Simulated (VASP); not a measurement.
Input of a VASP 6.6.1 run:

File INCAR:

```
SYSTEM = Bi2Te3
ALGO = Normal
EDIFF = 1E-6
ENCUT = 520
GGA = PE
ISIF = 2
ISMEAR = -1
LASPH = .True.
LCHARG = .True.
LELF = .True.
LREAL = .False.
LVHAR = .True.
LWAVE = .False.
NBANDS = 32
NELM = 60
PREC = Accurate
SIGMA = 0.08
```

The input KPOINTS:

```
k-points
0
Gamma
  8 8 8
  0 0 0
```

The input POSCAR:

```
Bi2Te3
1.0
    2.1634171494      1.2490494735      9.7436197600
   -2.1634171494      1.2490494735      9.7436197600
    0.0000000000     -2.4980989472      9.7436197600
Bi Te
2 3
Direct
    0.8120000000      0.8120000000      0.8120000000
    0.4020000000      0.4020000000      0.4020000000
    0.6110000000      0.6110000000      0.6110000000
    0.2000000000      0.2000000000      0.2000000000
    0.0000000000      0.0000000000      0.0000000000
```

Potentials or basis: VASP PAW PBE potentials, release 64 (Bi_d, Te).

Launch:

```sh
$ cat potpaw_PBE.64/Bi_d/POTCAR potpaw_PBE.64/Te/POTCAR > POTCAR
$ mpirun -np 1 vasp_std > vasp.out
```

Question: What does it give for the largest force?

Answer: 1.415 eV/Å.

Question: Estimate the band gap on the k mesh.

Answer: Zero (bands 24 and 25 overlap by 0.17 eV).

Stress tensor (GPa, compression positive):
```
5.68 0.00 0.00
0.00 5.68 0.00
0.00 0.00 4.83
```

Caveat: the cell stands under pressure; spin-orbit coupling is left out, which moves the levels of the heavy elements; forces of over 1 eV/Å act on the atoms, so gaps and moduli don't describe the material at rest.

Time and hardware: a run of the PBE single point behind this (5 atoms in its input) took 21 min of wall time on one MPI rank of Intel Xeon 6975P-C (Granite Rapids). The host was shared, so the time is rough.
